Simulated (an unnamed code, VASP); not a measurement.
**One calculation of BaTiO3, two programs**

INCAR

```
SYSTEM = BaTiO3
  PREC = Accurate
  ENCUT = 1340
  EDIFF = 1E-6
  ISMEAR = 0
  SIGMA = 0.05
  LREAL = .False.
  LASPH = .True.
  NELM = 120
  ALGO = Normal
  ISIF = 2
  LWAVE = .False.
  LCHARG = .True.
  GGA = PE
  LELF = .True.
  LVHAR = .True.
  NBANDS = 28
  GGA_COMPAT = .False.
```

Contents of KPOINTS:

```
regular mesh
0
Gamma
  6 6 6
  0 0 0
```

POSCAR

```
BaTiO3
1.0
    2.9060167514      1.6529946342      2.3563003940
   -2.9060167514      1.6529946342      2.3563003940
    0.0000000000     -3.3059892684      2.3563003940
Ba Ti O
1 1 3
Direct
    0.0049545205      0.0049545205      0.0049545205
    0.5191875227      0.5191875227      0.5191875227
    0.4883938465      0.4883938465      0.9777702638
    0.4883938465      0.9777702638      0.4883938465
    0.9777702638      0.4883938465      0.4883938465
```

Input for the unnamed code:

```yaml
crystal:
  lattice:
    - [2.9060167514, 1.6529946342, 2.356300394]
    - [-2.9060167514, 1.6529946342, 2.356300394]
    - [0.0, -3.3059892684, 2.356300394]
  atoms:
    - { symbol: Ba, position: [0.0049545205, 0.0049545205, 0.0049545205] }
    - { symbol: Ti, position: [0.5191875227, 0.5191875227, 0.5191875227] }
    - { symbol: O, position: [0.4883938465, 0.4883938465, 0.9777702638] }
    - { symbol: O, position: [0.4883938465, 0.9777702638, 0.4883938465] }
    - { symbol: O, position: [0.9777702638, 0.4883938465, 0.4883938465] }
basis:
  ecutwfc: 420
kpoints:
  mp_grid: { grid: [6, 6, 6] }
hamiltonian:
  xc: pbe
scf:
  occupations: { method: gaussian, width: 0.05 }
output:
  forces: true
  stress: true
  eigenvalues: true
  write_density: true
  write_potential: true
  elf: true
  volumetric_format: npy
```

Change from the starting cell: strain +0.0150 x Voigt [1, 0, 0, 0, 0, 0], atoms carried along.

Alike in both runs: task single point; functional PBE; k mesh 6 × 6 × 6; occupations gaussian, width 0.05 eV; no spin polarisation.

|  | VASP | unnamed code |
| --- | --- | --- |
| version | VASP 6.6.1 | unnamed code |
| potentials or method | VASP PAW PBE potentials, release 64 (Ba_sv, Ti_sv, O_h) | scalar-relativistic, plane waves, PAW |
| plane-wave cutoff (eV) | 1340 | 420 |
| valence electrons in the cell | 40 | 40 |

```tsv
	VASP	unnamed code	unnamed code less VASP
gap on the k mesh at the Fermi level (eV)	2.51	2.55	+0.037
least direct gap on the mesh (eV)	3.05	3.06	+0.007
pressure (GPa)	-1.0	-2.3	-1.27
traceless stress, the component that is largest in VASP (GPa)	-2.08	-2.04	+0.035
rms of the force components (eV/Å)	0.068	0.082	+0.0139
```

Atom by atom the forces differ by 0.024 eV/Å (rms over components).

Neither program's run includes spin-orbit coupling.

Time and hardware:

|  | unnamed code | VASP |
| --- | --- | --- |
| wall time | 14 s | not given |
| run on | 1 thread | 1 core |
| processor | Arm Neoverse V2 | AMD EPYC 9R45 (Zen 5) |
| launch command | `dft run input.yaml --threads 1 --pin off --max-ram 2560MiB --backend cpu --events-out ev --progress --plain --runs-dir out` | `mpirun -np 1 vasp_std > vasp.out` |

Each time is that of a single run on a host shared with other jobs, which can slow it. A run may also have computed things that aren't shown. The unnamed code was a development build. These times show the scale of the cost.
